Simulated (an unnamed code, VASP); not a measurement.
Two plane-wave programs on SnH3Au

```xyz
5
Lattice="4.7000 0.0000 0.0000 0.0000 4.7000 0.0000 0.0000 0.0000 4.7000" Properties=species:S:1:pos:R:3 pbc="T T T"
Au    0.0000    0.0000    0.0000
Sn    2.3500    2.3500    2.3500
H     2.3500    2.3500    0.0000
H     2.3500    0.0000    2.3500
H     0.0000    2.3500    2.3500
```

Alike in both runs: task single point; functional PBEsol; k mesh 4 × 4 × 4; occupations gaussian, width 0.05 eV; no spin polarisation.

```csv
,VASP,unnamed code
version,VASP 6.6.1,unnamed code
potentials or method,"VASP PAW PBE potentials, release 64 (Au, Sn_d, H)","scalar-relativistic, plane waves, PAW"
plane-wave cutoff (eV),500,420
valence electrons in the cell,28,36
```

The unnamed code gave:

```
gap on the k mesh at the Fermi level (eV) : none
pressure (GPa)                            : -10.3
```

Q: Estimate VASP's values.

A: gap on the k mesh at the Fermi level (eV): none; pressure (GPa): -10.4.

VASP's potentials were made for PBE, not for PBEsol. A gap of «none» marks a metal or a gap that the smearing closes. With one functional, cell and mesh, what is left measures potentials, basis and numerics. VASP's potentials hold 28 valence electrons a cell and the unnamed code's 36, so a difference there can come from the potentials and not from the codes.

Neither program's run includes spin-orbit coupling.

Run times:

- unnamed code: 3.6 s of wall time on 1 thread of an Arm Neoverse N1, started by `dft run input.yaml --threads 1 --pin off --max-ram 1228MiB --backend cpu --events-out ev --progress --plain --runs-dir out`.

Each time is that of a single run on a shared host, so it is rough. A run may also have computed things that aren't shown. The unnamed code was a development build. These times show the scale of the cost.
